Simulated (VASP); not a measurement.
# FeCo (Pm-3m) in VASP: further runs, part 2 of 2

VASP 6.6.1.

## Step 4: Single point, r2SCAN, collinear spin, ferromagnetic start (11.09 Å³/atom)

This run uses another cell than the first one, of 11.09 Å³/atom.

The input, POSCAR:

```
FeCo
1.0
    2.8096074557      0.0000000000      0.0000000000
    0.0000000000      2.8096074557      0.0000000000
    0.0000000000      0.0000000000      2.8096074557
Fe Co
1 1
Direct
    0.5000000000      0.5000000000      0.5000000000
    0.0000000000      0.0000000000      0.0000000000
```

The input, INCAR.step1:

```
SYSTEM = FeCo
ALGO = Normal
EDIFF = 1E-5
ENCUT = 660
GGA = PE
GGA_COMPAT = .FALSE.
ISMEAR = 0
ISPIN = 2
LASPH = .TRUE.
LCHARG = .FALSE.
LMAXMIX = 4
LREAL = .FALSE.
LWAVE = .TRUE.
MAGMOM = 3.41 2.16
NBANDS = 20
NELM = 200
PREC = Accurate
SIGMA = 0.1
```

The input, INCAR.step2:

```
SYSTEM = FeCo
ALGO = Normal
EDIFF = 1E-6
ENCUT = 660
GGA_COMPAT = .FALSE.
ISIF = 2
ISMEAR = 0
ISPIN = 2
ISTART = 1
LASPH = .TRUE.
LCHARG = .TRUE.
LELF = .TRUE.
LMAXMIX = 4
LMIXTAU = .TRUE.
LORBIT = 11
LREAL = .FALSE.
LVHAR = .TRUE.
LWAVE = .FALSE.
MAGMOM = 3.41 2.16
METAGGA = R2SCAN
NBANDS = 20
NELM = 200
PREC = Accurate
SIGMA = 0.1
```

The input, KPOINTS:

```
k-points
0
G
  14 14 14
  0 0 0
```

Potentials or basis: VASP PAW PBE potentials, release 64 (Fe, Co).

On the command line:

```sh
> cat potpaw_PBE.64/Fe/POTCAR potpaw_PBE.64/Co/POTCAR > POTCAR
> cp INCAR.step1 INCAR
> mpirun -np 1 vasp_std > vasp.out
> cp INCAR.step2 INCAR
> mpirun -np 1 vasp_std > vasp.out
```

OUTCAR:

```text
SYSTEM = FeCo
   EDIFF = 1E-6
   ENCUT = 660
   ISIF = 2
   ISMEAR = 0
   ISPIN = 2
   ISTART = 1
   LASPH = .TRUE.
   LORBIT = 11
   LREAL = .FALSE.
   METAGGA = R2SCAN
   NELM = 200
   PREC = Accurate

 ion  position               nearest neighbor table
   1  0.500  0.500  0.500-   2 2.43   2 2.43   2 2.43   2 2.43   2 2.43   2 2.43   2 2.43   2 2.43

   2  0.000  0.000  0.000-   1 2.43   1 2.43   1 2.43   1 2.43   1 2.43   1 2.43   1 2.43   1 2.43

  LATTYP: Found a simple cubic cell.
 ALAT       =     2.8096074557

  Lattice vectors:

 A1 = (   2.8096074557,   0.0000000000,   0.0000000000)
 A2 = (   0.0000000000,   2.8096074557,   0.0000000000)
 A3 = (   0.0000000000,   0.0000000000,   2.8096074557)

Analysis of symmetry for initial positions (statically):
=====================================================================
 Subroutine PRICEL returns:
 Original cell was already a primitive cell.

 Routine SETGRP: Setting up the symmetry group for a
 simple cubic supercell.

 Subroutine GETGRP returns: Found 48 space group operations
 (whereof 48 operations were pure point group operations)
[... 1294 lines left out ...]
     20      36.0120      0.00000

 [... further k-points ...]

------------------------ aborting loop because EDIFF is reached ----------------------------------------

  FORCE on cell =-STRESS in cart. coord.  units (eV):
  Direction    XX          YY          ZZ          XY          YZ          ZX
  --------------------------------------------------------------------------------------
  -------------------------------------------------------------------------------------
  Total        0.8378059      0.8378059      0.8378059     -0.0000000      0.0000000     -0.0000000
  in kB       60.5225262     60.5225262     60.5225262     -0.0000000      0.0000000     -0.0000000
  external PRESSURE =      60.5225262 kB  Pullay stress =       0.0000000 kB

 VOLUME and BASIS-vectors are now :
 -----------------------------------------------------------------------------
  energy-cutoff  :      660.00
  volume of cell :       22.18
      direct lattice vectors                 reciprocal lattice vectors
     2.809607456  0.000000000  0.000000000     0.355921607  0.000000000  0.000000000
     0.000000000  2.809607456  0.000000000     0.000000000  0.355921607  0.000000000
     0.000000000  0.000000000  2.809607456     0.000000000  0.000000000  0.355921607

 POSITION                                       TOTAL-FORCE (eV/Angst)
 -----------------------------------------------------------------------------------
      1.40480      1.40480      1.40480         0.000000      0.000000      0.000000
      0.00000      0.00000      0.00000         0.000000      0.000000      0.000000
 -----------------------------------------------------------------------------------
    total drift:                                0.000000      0.000000     -0.000000

  FREE ENERGIE OF THE ION-ELECTRON SYSTEM (eV)
  ---------------------------------------------------
  free  energy   TOTEN  =       -28.0117844207 eV

  energy  without entropy=      -28.0087653967  energy(sigma->0) =      -28.01027491

 total charge

# of ion       s       p       d       tot
------------------------------------------
    1        0.499   0.604   6.113   7.216
    2        0.520   0.588   7.236   8.344
--------------------------------------------------
tot          1.019   1.193  13.349  15.560

 magnetization (x)

# of ion       s       p       d       tot
------------------------------------------
    1        0.013  -0.072   3.060   3.001
    2       -0.008  -0.086   1.958   1.863
--------------------------------------------------
tot          0.005  -0.158   5.018   4.865
```

It took 5.6 min on 1 thread of Intel Xeon Platinum 8259CL at 2.50GHz (Skylake/Cascade Lake), shared host; peak memory 0.25 GiB.

What came out:

* Free energy: -28.0118 eV
* Pressure: 6.1 GPa
* Net moment: 4.77 μB per cell
* Site moments: Fe +3.00; Co +1.86 μB
* Valence electrons inside the program's atomic spheres: Fe 7.22; Co 8.34

Levels at points of the mesh, in eV from the Fermi level:
Spin up:
```
           k point  band 9  band 10  band 11  band 12  band 13  band 14
(0.00, 0.00, 0.00)   -1.69    -1.69    -1.69     9.47     9.47     9.47
(0.50, 0.00, 0.00)   -3.15    -2.64    -1.50    -1.37    16.64    16.64
(0.50, 0.50, 0.00)   -1.44    -1.44    -0.37    -0.37     6.08     6.34
(0.50, 0.50, 0.50)   -2.76    -2.76     7.77     7.77     7.77     7.77
```
Spin down:
```csv
k point,band 2,band 3,band 4,band 5,band 6,band 7,band 8,band 9,band 10,band 11
"(0.00, 0.00, 0.00)",-3.74,-3.74,-1.36,-1.36,-1.36,1.40,1.40,1.73,1.73,1.73
"(0.50, 0.00, 0.00)",-5.51,-1.44,-1.44,-1.41,-1.08,-0.58,-0.24,-0.24,0.90,1.88
"(0.50, 0.50, 0.00)",-4.67,-2.63,-2.63,-0.78,-0.78,1.08,1.10,1.34,1.94,1.94
"(0.50, 0.50, 0.50)",-3.20,-3.20,-2.63,-2.63,-2.63,1.38,1.38,2.06,2.06,8.61
```

Caveat: the cell stands under pressure; the PAW data sets were made with another functional, which shifts forces and pressure a little.

## Step 5: Single point, r2SCAN, collinear spin, ferromagnetic start

This run uses another cell than the first one, of 11.43 Å³/atom.

The input, POSCAR:

```
FeCo
1.0
    2.8382788998      0.0000000000      0.0000000000
    0.0000000000      2.8382788998      0.0000000000
    0.0000000000      0.0000000000      2.8382788998
Fe Co
1 1
Direct
    0.5000000000      0.5000000000      0.5000000000
    0.0000000000      0.0000000000      0.0000000000
```

The input, INCAR.step1:

```
PREC     = Accurate       # precision mode
ENCUT    = 660            # plane-wave cutoff, eV
ISMEAR   = 0              # smearing method
SIGMA    = 0.1            # smearing width, eV
LREAL    = False          # projectors in reciprocal space
LASPH    = True           # aspherical terms in the spheres
NELM     = 200            # most SCF steps
ISPIN    = 2              # spin polarisation
MAGMOM   = 3.43 2.16      # initial moments
LMAXMIX  = 4              # l up to which the mixer works
NBANDS   = 20             # bands
GGA      = PE             # functional
ALGO     = Normal         # electronic algorithm
EDIFF    = 1E-5           # SCF threshold, eV
LWAVE    = True           # write WAVECAR
LCHARG   = False          # write CHGCAR
GGA_COMPAT= False
```

The input, INCAR.step2:

```
PREC     = Accurate       # precision mode
ENCUT    = 660            # plane-wave cutoff, eV
EDIFF    = 1E-6           # SCF threshold, eV
ISMEAR   = 0              # smearing method
SIGMA    = 0.1            # smearing width, eV
LREAL    = False          # projectors in reciprocal space
LASPH    = True           # aspherical terms in the spheres
NELM     = 200            # most SCF steps
ALGO     = Normal         # electronic algorithm
ISIF     = 2              # what is computed and relaxed
LWAVE    = False          # write WAVECAR
LCHARG   = True           # write CHGCAR
ISPIN    = 2              # spin polarisation
MAGMOM   = 3.43 2.16      # initial moments
LORBIT   = 11             # projections on sites
LMAXMIX  = 4              # l up to which the mixer works
METAGGA  = R2SCAN         # meta-GGA
LMIXTAU  = True         
LELF     = True           # ELF
LVHAR    = True         
NBANDS   = 20             # bands
ISTART   = 1            
GGA_COMPAT= False
```

The input, KPOINTS:

```
regular mesh
0
Gamma
  14 14 14
```

Potentials or basis: VASP PAW PBE potentials, release 64 (Fe, Co).

On the command line:

```sh
> cat potpaw_PBE.64/Fe/POTCAR potpaw_PBE.64/Co/POTCAR > POTCAR
> cp INCAR.step1 INCAR
> mpirun -np 1 vasp_std > vasp.out
> cp INCAR.step2 INCAR
> mpirun -np 1 vasp_std > vasp.out
```

OUTCAR:

```text
PREC = Accurate
   ENCUT = 660
   EDIFF = 1E-6
   ISMEAR = 0
   LREAL = False
   LASPH = True
   NELM = 200
   ISIF = 2
   ISPIN = 2
   LORBIT = 11
   METAGGA = R2SCAN
   ISTART = 1

 ion  position               nearest neighbor table
   1  0.500  0.500  0.500-   2 2.46   2 2.46   2 2.46   2 2.46   2 2.46   2 2.46   2 2.46   2 2.46

   2  0.000  0.000  0.000-   1 2.46   1 2.46   1 2.46   1 2.46   1 2.46   1 2.46   1 2.46   1 2.46

  LATTYP: Found a simple cubic cell.
 ALAT       =     2.8382788998

  Lattice vectors:

 A1 = (   2.8382788998,   0.0000000000,   0.0000000000)
[... 1320 lines left out ...]

 VOLUME and BASIS-vectors are now :
 -----------------------------------------------------------------------------
  energy-cutoff  :      660.00
  volume of cell :       22.86
      direct lattice vectors                 reciprocal lattice vectors
     2.838278900  0.000000000  0.000000000     0.352326193  0.000000000  0.000000000
     0.000000000  2.838278900  0.000000000     0.000000000  0.352326193  0.000000000
     0.000000000  0.000000000  2.838278900     0.000000000  0.000000000  0.352326193

 POSITION                                       TOTAL-FORCE (eV/Angst)
 -----------------------------------------------------------------------------------
      1.41914      1.41914      1.41914         0.000000      0.000000      0.000000
      0.00000      0.00000      0.00000         0.000000      0.000000      0.000000
 -----------------------------------------------------------------------------------
    total drift:                                0.000000      0.000000     -0.000000

  FREE ENERGIE OF THE ION-ELECTRON SYSTEM (eV)
  ---------------------------------------------------
  free  energy   TOTEN  =       -28.0238479514 eV

  energy  without entropy=      -28.0206054140  energy(sigma->0) =      -28.02222668

 total charge

# of ion       s       p       d       tot
------------------------------------------
    1        0.487   0.578   6.085   7.150
    2        0.507   0.562   7.217   8.286
--------------------------------------------------
tot          0.994   1.140  13.302  15.436

 magnetization (x)

# of ion       s       p       d       tot
------------------------------------------
    1        0.014  -0.071   3.092   3.035
    2       -0.008  -0.086   1.971   1.876
--------------------------------------------------
tot          0.005  -0.156   5.063   4.912
```

OSZICAR.step1:

```text
N       E                     dE             d eps       ncg     rms          rms(c)
DAV:   1     0.956665119298E+02    0.95667E+02   -0.84774E+03 10080   0.128E+03
DAV:   2    -0.117535922497E+02   -0.10742E+03   -0.95974E+02  9752   0.230E+02
DAV:   3    -0.170659176507E+02   -0.53123E+01   -0.50997E+01 10672   0.624E+01
DAV:   4    -0.171474588749E+02   -0.81541E-01   -0.81447E-01 11708   0.668E+00
DAV:   5    -0.171500168777E+02   -0.25580E-02   -0.25577E-02 11428   0.110E+00    0.154E+01
DAV:   6    -0.156364284383E+02    0.15136E+01   -0.69750E+00 10648   0.528E+01    0.856E+00
DAV:   7    -0.157853944026E+02   -0.14897E+00   -0.25910E+00 12248   0.324E+01    0.106E+01
DAV:   8    -0.154582507191E+02    0.32714E+00   -0.19282E+00 12244   0.257E+01    0.449E+00
DAV:   9    -0.154188678172E+02    0.39383E-01   -0.15081E-01 14512   0.650E+00    0.191E+00
DAV:  10    -0.154067078489E+02    0.12160E-01   -0.12368E-02 14916   0.207E+00    0.424E-01
DAV:  11    -0.154069811286E+02   -0.27328E-03   -0.88205E-04 13548   0.374E-01    0.100E-01
DAV:  12    -0.154069674773E+02    0.13651E-04   -0.11921E-04 12500   0.238E-01    0.596E-02
DAV:  13    -0.154069693538E+02   -0.18765E-05   -0.12691E-05  6220   0.497E-02
   1 F= -.15406969E+02 E0= -.15403470E+02  d E =-.699871E-02  mag=     4.5250
```

It took 6 min on 1 thread of Intel Xeon Platinum 8259CL at 2.50GHz (Skylake/Cascade Lake), shared host; peak memory 0.25 GiB.

What came out:

| Quantity | Value |
| --- | --- |
| Free energy | -28.0238 eV |
| Pressure | -0.5 GPa |
| Net moment | 4.80 μB per cell |
| Site moments | Fe +3.04; Co +1.88 μB |
| Valence electrons inside the program's atomic spheres | Fe 7.15; Co 8.29 |

Caveat: the PAW data sets were made with another functional, which shifts forces and pressure a little.

## Step 6: Single point, r2SCAN, collinear spin, ferromagnetic start

The input, POSCAR:

```
FeCo
1.0
    2.8570000000      0.0000000000      0.0000000000
    0.0000000000      2.8570000000      0.0000000000
    0.0000000000      0.0000000000      2.8570000000
Fe Co
1 1
Direct
    0.5000000000      0.5000000000      0.5000000000
    0.0000000000      0.0000000000      0.0000000000
```

The input, INCAR.step1:

```
SYSTEM = FeCo
PREC     = Accurate       ! precision mode
ENCUT    = 660            ! plane-wave cutoff, eV
ISMEAR   = 0              ! smearing method
SIGMA    = 0.1            ! smearing width, eV
LREAL    = .False.        ! projectors in reciprocal space
LASPH    = .True.         ! aspherical terms in the spheres
NELM     = 200            ! most SCF steps
ISPIN    = 2              ! spin polarisation
MAGMOM   = 4 3            ! initial moments
LMAXMIX  = 4              ! l up to which the mixer works
NBANDS   = 20             ! bands
GGA      = PE             ! functional
ALGO     = Normal         ! electronic algorithm
EDIFF    = 1E-5           ! SCF threshold, eV
LWAVE    = .True.         ! write WAVECAR
LCHARG   = .False.        ! write CHGCAR
GGA_COMPAT= .False.
```

The input, INCAR.step2:

```
SYSTEM = FeCo
PREC     = Accurate       ! precision mode
ENCUT    = 660            ! plane-wave cutoff, eV
EDIFF    = 1E-6           ! SCF threshold, eV
ISMEAR   = 0              ! smearing method
SIGMA    = 0.1            ! smearing width, eV
LREAL    = .False.        ! projectors in reciprocal space
LASPH    = .True.         ! aspherical terms in the spheres
NELM     = 200            ! most SCF steps
ALGO     = Normal         ! electronic algorithm
ISIF     = 2              ! what is computed and relaxed
LWAVE    = .False.        ! write WAVECAR
LCHARG   = .False.        ! write CHGCAR
ISPIN    = 2              ! spin polarisation
MAGMOM   = 4 3            ! initial moments
LORBIT   = 11             ! projections on sites
LMAXMIX  = 4              ! l up to which the mixer works
METAGGA  = R2SCAN         ! meta-GGA
LMIXTAU  = .True.       
NBANDS   = 20             ! bands
ISTART   = 1            
GGA_COMPAT= .False.
```

The input, KPOINTS:

```
Automatic mesh
0
Gamma
  6 6 6
  0 0 0
```

Potentials or basis: VASP PAW PBE potentials, release 64 (Fe, Co).

On the command line:

```sh
> cat potpaw_PBE.64/Fe/POTCAR potpaw_PBE.64/Co/POTCAR > POTCAR
> cp INCAR.step1 INCAR
> mpirun -np 1 vasp_std > vasp.out
> cp INCAR.step2 INCAR
> mpirun -np 1 vasp_std > vasp.out
```

OUTCAR:

```text
SYSTEM = FeCo
   PREC = Accurate
   ENCUT = 660
   EDIFF = 1E-6
   ISMEAR = 0
   LREAL = .False.
   LASPH = .True.
   NELM = 200
   ISIF = 2
   ISPIN = 2
   LORBIT = 11
   METAGGA = R2SCAN
   ISTART = 1

 ion  position               nearest neighbor table
   1  0.500  0.500  0.500-   2 2.47   2 2.47   2 2.47   2 2.47   2 2.47   2 2.47   2 2.47   2 2.47

   2  0.000  0.000  0.000-   1 2.47   1 2.47   1 2.47   1 2.47   1 2.47   1 2.47   1 2.47   1 2.47

  LATTYP: Found a simple cubic cell.
 ALAT       =     2.8570000000

  Lattice vectors:

 A1 = (   2.8570000000,   0.0000000000,   0.0000000000)
 A2 = (   0.0000000000,   2.8570000000,   0.0000000000)
 A3 = (   0.0000000000,   0.0000000000,   2.8570000000)

[... 1127 lines left out ...]
 -----------------------------------------------------------------------------
  energy-cutoff  :      660.00
  volume of cell :       23.32
      direct lattice vectors                 reciprocal lattice vectors
     2.857000000  0.000000000  0.000000000     0.350017501  0.000000000  0.000000000
     0.000000000  2.857000000  0.000000000     0.000000000  0.350017501  0.000000000
     0.000000000  0.000000000  2.857000000     0.000000000  0.000000000  0.350017501

 POSITION                                       TOTAL-FORCE (eV/Angst)
 -----------------------------------------------------------------------------------
      1.42850      1.42850      1.42850         0.000000      0.000000      0.000000
      0.00000      0.00000      0.00000         0.000000      0.000000      0.000000
 -----------------------------------------------------------------------------------
    total drift:                                0.000000      0.000000     -0.000000

  FREE ENERGIE OF THE ION-ELECTRON SYSTEM (eV)
  ---------------------------------------------------
  free  energy   TOTEN  =       -28.0433402677 eV

  energy  without entropy=      -28.0415251424  energy(sigma->0) =      -28.04243271

 total charge

# of ion       s       p       d       tot
------------------------------------------
    1        0.481   0.568   6.059   7.107
    2        0.499   0.553   7.198   8.250
--------------------------------------------------
tot          0.980   1.120  13.256  15.357

 magnetization (x)

# of ion       s       p       d       tot
------------------------------------------
    1        0.016  -0.062   3.121   3.076
    2       -0.008  -0.078   1.981   1.894
--------------------------------------------------
tot          0.008  -0.140   5.102   4.970
```

Run time: 60 s. Hardware: 1 thread of Intel Xeon Platinum 8259CL at 2.50GHz (Skylake/Cascade Lake), shared host; peak memory 0.17 GiB.

What came out:

| Item | Value |
| --- | --- |
| Free energy | -28.0433 eV |
| Pressure | -4.1 GPa |
| Net moment | 4.86 μB per cell |
| Site moments | Fe +3.08; Co +1.89 μB |
| Valence electrons inside the program's atomic spheres | Fe 7.11; Co 8.25 |

Caveat: the k points lie up to 0.37 Å⁻¹ apart; the PAW data sets were made with another functional, which shifts forces and pressure a little.

## Step 7: Summary

| task | cell | k mesh | gap on the mesh (eV) | pressure (GPa) | moment (μB) |
| --- | --- | --- | --- | --- | --- |
| relaxation of cell and atoms | relaxed from a = 2.857 Å, 2 atoms | 14 × 14 × 14 | none | 0.0 | 4.80 |
| single point | a = 2.780 Å, 2 atoms | 14 × 14 × 14 | none | 13.7 | 4.73 |
| single point | a = 2.810 Å, 2 atoms | 14 × 14 × 14 | none | 6.1 | 4.77 |
| single point | a = 2.838 Å, 2 atoms | 14 × 14 × 14 | none | -0.5 | 4.80 |
| single point | a = 2.857 Å, 2 atoms | 6 × 6 × 6 | none | -4.1 | 4.86 |

Alike in all rows: level r2SCAN; potentials or basis VASP PAW PBE potentials, release 64 (Fe, Co); spin collinear, ferromagnetic start; cutoff (eV) 660; smearing gaussian 0.1 eV.

Caveats: some runs use coarse meshes; the PAW data sets were made with another functional, which shifts forces and pressure a little; the cell stands under pressure (at least some runs).

Total energies depend on the potentials used, so only differences within one code and one set of settings carry meaning.
